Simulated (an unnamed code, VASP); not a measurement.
# CoO: VASP beside the unnamed code

File INCAR:

```
SYSTEM = CoO
PREC     = Accurate       ! precision mode
ENCUT    = 520            ! plane-wave cutoff, eV
EDIFF    = 1E-7           ! SCF threshold, eV
ISMEAR   = 0              ! smearing method
SIGMA    = 0.1            ! smearing width, eV
LREAL    = .FALSE.        ! projectors in reciprocal space
LASPH    = .TRUE.         ! aspherical terms in the spheres
NELM     = 150            ! most SCF steps
ALGO     = Normal         ! electronic algorithm
ISIF     = 2              ! what is computed and relaxed
LWAVE    = .FALSE.        ! write WAVECAR
LCHARG   = .FALSE.        ! write CHGCAR
ISPIN    = 2              ! spin polarisation
MAGMOM   = 2.57 0.32      ! initial moments
LORBIT   = 11             ! projections on sites
LMAXMIX  = 4              ! l up to which the mixer works
GGA      = PS             ! functional
NBANDS   = 18             ! bands
```

KPOINTS

```
regular mesh
0
G
  20 20 20
  0 0 0
```

Contents of POSCAR:

```
CoO
1.0
   -1.4734932756      1.4734932756      2.0833044769
    1.4734932756     -1.4734932756      2.0833044769
    1.4734932756      1.4734932756     -2.0833044769
Co O
1 1
Direct
    0.0000000000      0.0000000000      0.0000000000
    0.5000000000      0.5000000000      0.0000000000
```

Input for the unnamed code:

```yaml
crystal:
  lattice:
    - [-1.4734932991, 1.4734932991, 2.0833044186]
    - [1.4734932991, -1.4734932991, 2.0833044186]
    - [1.4734932991, 1.4734932991, -2.0833044186]
  atoms:
    - { symbol: Co, position: [0.0, 0.0, 0.0], spin: 2.57 }
    - { symbol: O, position: [0.5, 0.5, 0.0], spin: 0.32 }
basis:
  ecutwfc: 420
kpoints:
  mp_grid: { grid: [20, 20, 20] }
  band_path:
    path:
      - [[0.0, 0.0, 0.0], [0.0, 0.0, 0.5], [0.25, 0.25, 0.25], [0.0, 0.5, 0.0], [0.0, 0.0, 0.0], [0.5, 0.5, -0.5], [0.37506358, 0.62493642, -0.37506358]]
      - [[-0.37506358, 0.37506358, 0.37506358], [0.0, 0.0, 0.0]]
      - [[0.0, 0.0, 0.5], [-0.25012717, 0.25012717, 0.5]]
      - [[0.5, 0.5, -0.25012717], [0.5, 0.5, -0.5]]
    npoints: 14
hamiltonian:
  xc: pbesol
scf:
  occupations: { method: gaussian, width: 0.1 }
  n_extra_bands: 6
output:
  forces: true
  stress: true
  eigenvalues: true
  populations: true
  dos: { projected: true, de: 0.02, nscf_kmesh: { grid: [30, 30, 30] } }
  bader: true
magnetization:
  spin_polarized: true
checkpoint:
  read: start.run
  write: ck
  compress: false
  write_wavefunctions: false
  write_every: 100000
```

Alike in both runs: task single point; functional PBEsol; k mesh 20 × 20 × 20; occupations gaussian, width 0.1 eV; collinear spin.

```csv
,VASP,unnamed code
version,VASP 6.6.1,unnamed code
potentials or method,"VASP PAW PBE potentials, release 64 (Co, O)","scalar-relativistic, plane waves, PAW"
plane-wave cutoff (eV),520,420
valence electrons in the cell,15,23
```

The unnamed code gave:

| Property | Result |
| --- | --- |
| gap on the k mesh at the Fermi level (eV) | none |
| pressure (GPa) | 0.0 |
| net moment per atom (μB) | 1.38 |
| size of the moment on the site where the two differ most (μB) | 2.34 |

Question: Estimate VASP's values.

Answer: gap on the k mesh at the Fermi level (eV): none; pressure (GPa): -0.8; net moment per atom (μB): 1.35; size of the moment on the site where the two differ most (μB): 2.40.

VASP's potentials were made for PBE, not for PBEsol. Site moments also hang on the region over which each program counts them. A gap of «none» marks a metal or a gap that the smearing closes. With one functional, cell and mesh, what is left measures potentials, basis and numerics. VASP's potentials hold 15 valence electrons a cell and the unnamed code's 23, so a difference there can come from the potentials and not from the codes. The unnamed code's warnings: stability check not made.

Cost of the runs:

- unnamed code: 80 s of wall time on 1 thread of an AMD EPYC 7R43 (Zen 3), started by `dft run input.yaml --threads 1 --pin off --max-ram 2560MiB --backend cpu --events-out ev --progress --plain --runs-dir out`.

Each run was timed once on a shared host, so it is rough. A run may also have computed things that aren't shown. The unnamed code was a development build.
